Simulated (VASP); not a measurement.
## Cs2Ag2SeI2Cl2 (a cell with a defect): single point with r2SCAN

System: Cs2Ag2SeI2Cl2 (a cell with a defect).

```
Cs I Ag Cl Se
1.0
     5.12201   -0.02948   -0.05753
     2.60879   -7.35587    0.06089
     0.09096    0.08746   -7.94930
Cs I Ag Cl Se
2 2 2 2 1
Cartesian
  2.5366 -1.6194 -2.0229
  5.4169 -5.5888 -5.9556
  2.7149 -2.7788 -6.1584
  5.3305 -4.5056 -2.1782
  5.1633 -1.6812 -5.8875
  2.7464 -5.5486 -2.0350
  0.1012 -0.0687 -4.0512
  0.1592 0.0163 -7.8515
  2.8361 -4.0893 -7.7082
```

```yaml
Program: VASP 6.6.1
Task: single point
Functional: r2SCAN
Potentials_or_basis: VASP PAW PBE potentials, release 64 (Cs_sv, I, Ag, Cl, Se)
Cutoff: 440 eV
k_mesh: 4 × 3 × 3, shifted
Occupations: fermi-dirac, width 0.03 eV
Spin: no spin polarisation
```

- Pressure: 8.3 GPa
- Largest force: 15.777 eV/Å
- Band gap on the k mesh: 1.72 eV

Forces on the atoms (eV/Å):
```
Cs    0.176   0.521  -0.116
Cs   -0.115  -0.463   0.071
I    -1.273  10.110  12.046
I    -0.376  -0.169  -0.660
Ag    0.414  -0.194  -0.541
Ag    0.100  -0.610  -0.448
Cl    0.067   0.657   0.882
Cl    0.025  -0.413  -0.450
Se    0.982  -9.439 -10.784
```

Stress tensor (GPa, compression positive):
```
 2.02 -0.18 -0.28
-0.18 10.28  9.78
-0.28  9.78 12.68
```

Levels at points of the mesh, in eV from the valence-band top:
| k point | band 35 | band 36 | band 37 | band 38 | band 39 | band 40 |
| --- | --- | --- | --- | --- | --- | --- |
| (0.00, 0.50, 0.00) | -1.40 | -0.24 | -0.22 | 1.72 | 2.43 | 3.71 |
| (0.50, 0.50, 0.00) | -1.41 | -0.32 | 0.00 | 3.00 | 3.78 | 4.20 |

It took 25 min on 1 thread of Intel Xeon 8259CL (shared host), peak memory 0.46 GiB.

Caveat: the PAW data sets were made with another functional, which shifts forces and pressure a little; spin-orbit coupling is left out, which moves the levels of the heavy elements.
